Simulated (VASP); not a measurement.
## CuO (rocksalt type): electric field gradients with PBE

Crystal: CuO (rocksalt type).

```
CELL_PARAMETERS angstrom
0.00000 2.12254 2.12254
2.12254 0.00000 2.12254
2.12254 2.12254 0.00000
ATOMIC_POSITIONS crystal
Cu 0.00000 0.00000 0.00000
O 0.50000 0.50000 0.50000
```

```yaml
Program: VASP 6.6.1
Task: electric field gradients
Functional: PBE
Potentials_or_basis: VASP PAW PBE potentials, release 64 (Cu, O)
Cutoff: 520 eV
k_mesh: 16 × 16 × 16
Occupations: fermi-dirac, width 0.08 eV
Spin: no spin polarisation
Dipole_correction: no
Further_INCAR_settings: ALGO = Normal; EDIFF = 1e-08; NBANDS = 16
```

```yaml
Pressure: 0.3 GPa
```

Levels at points of the mesh, in eV from the Fermi level:
```
           k point  band 5  band 6  band 7  band 8  band 9  band 10  band 11  band 12  band 13  band 14
(0.00, 0.00, 0.00)   -2.33   -2.33   -2.33   -2.18   -2.18     1.40    18.16    18.63    18.63    18.63
(0.50, 0.00, 0.00)   -1.83   -1.83   -1.40    0.73    0.73     5.73     9.55    13.73    13.73    20.51
(0.50, 0.50, 0.00)   -3.13   -1.89   -1.64   -1.64   -1.47     5.61    10.56    12.06    16.11    16.11
```

Run time: 66 s on 1 thread of Intel Xeon 8259CL, on a shared host, peak memory 0.17 GiB.

Caveat: without QUAD_EFG the Cq values of the log hold for a quadrupole moment of 1 mb, not for the nuclei; an odd number of electrons without spin polarisation forces a metal; a magnetic or distorted state may lie lower; semilocal functionals often make such compounds metallic where correlation or magnetic order opens a gap, which also shifts bond lengths. With open d or f shells a metallic result of PBE can be an artefact of self-interaction; +U or a hybrid may open a gap.
